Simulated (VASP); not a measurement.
Set up this calculation in VASP 6.6.1, as the native input.

```
Task                   : single point
Functional             : PBEsol
Potentials or basis    : VASP PAW PBE potentials, release 64 (Mn_pv)
Cutoff                 : 520 eV
k mesh                 : 23 × 23 × 23
Occupations            : fermi-dirac, width 0.1 eV
Spin                   : no spin polarisation
Dipole correction      : no
Further INCAR settings : ALGO = Normal; EDIFF = 1e-06; NBANDS = 12
```

The structure of Mn lies in POSCAR:

```
Mn
1.0
    2.2531874726      0.0000000000      0.0000000000
    0.0000000000      2.2531874726      0.0000000000
    0.0000000000      0.0000000000      2.2531874726
Mn
1
Direct
    0.0000000000      0.0000000000      0.0000000000
```

The input as run:

INCAR

```
PREC = Accurate ; ENCUT = 520
EDIFF = 1E-6 ; ISMEAR = -1
SIGMA = 0.1 ; LREAL = F
LASPH = T ; NELM = 60
ALGO = Normal ; ISIF = 2
LWAVE = F ; LCHARG = F
GGA = PS ; NBANDS = 12
```

KPOINTS

```
regular mesh
0
Gamma
  23 23 23
```

Potentials or basis: VASP PAW PBE potentials, release 64 (Mn_pv).

Run with:

```sh
$ cat potpaw_PBE.64/Mn_pv/POTCAR > POTCAR
$ mpirun -np 1 vasp_std > vasp.out
```

Results of the run:

* Pressure: 0.3 GPa

Caveat: the PAW data sets were made with another functional, which shifts forces and pressure a little; the run has no spin polarisation.

Wall time 14 s on 1 thread of Intel(R) Xeon(R) 6975P-C (Granite Rapids), on a shared host, peak memory 0.15 GiB.
